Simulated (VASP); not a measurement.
Write the native input for VASP 6.6.1 that does the following.

```
Task                   : single point
Functional             : PBE
Dispersion             : D3(BJ)
Potentials or basis    : VASP PAW PBE potentials, release 64 (H, Cl)
Cutoff                 : 520 eV
k mesh                 : 16 × 16 × 16
Occupations            : gaussian, width 0.15 eV
Spin                   : no spin polarisation
Dipole correction      : no
Further INCAR settings : ALGO = Fast; EDIFF = 1e-06; NBANDS = 11
```

The structure of HCl lies in POSCAR:

```
HCl
1.0
    0.0000000000      2.7375000000      2.7375000000
    2.7375000000      0.0000000000      2.7375000000
    2.7375000000      2.7375000000      0.0000000000
H Cl
1 1
Direct
    0.0114155251      0.0114155251     -0.0114155251
    0.5000000000      0.5000000000      0.5000000000
```

This cell differs from its parent crystal: all H atoms moved +0.062 Å, as atom 1 along Cartesian [0 0 1].

One way to write it, as run:

INCAR

```
  PREC = Accurate
  ENCUT = 520
  EDIFF = 1E-6
  ISMEAR = 0
  SIGMA = 0.15
  LREAL = F
  LASPH = T
  NELM = 100
  ALGO = Fast
  ISIF = 2
  LWAVE = F
  LCHARG = F
  GGA = PE
  IVDW = 12
  NBANDS = 11
```

KPOINTS

```
Automatic mesh
0
Gamma
  16 16 16
```

Potentials or basis: VASP PAW PBE potentials, release 64 (H, Cl).

Run with:

```sh
$ cat potpaw_PBE.64/H/POTCAR potpaw_PBE.64/Cl/POTCAR > POTCAR
$ mpirun -np 1 vasp_std > vasp.out
```

It gave:

- Pressure: -9.8 GPa
- Largest force: 0.234 eV/Å
- Band gap on the k mesh: zero (bands 4 and 5 overlap by 0.09 eV)
- Dispersion energy per atom: -0.102 eV

Caveat: the cell differs from its parent crystal (all H atoms moved +0.062 Å, as atom 1 along Cartesian [0 0 1]); the cell stands under tension.

It took 71 s on 1 thread of Intel(R) Xeon(R) 6975P-C (Granite Rapids) (shared host), peak memory 0.27 GiB.
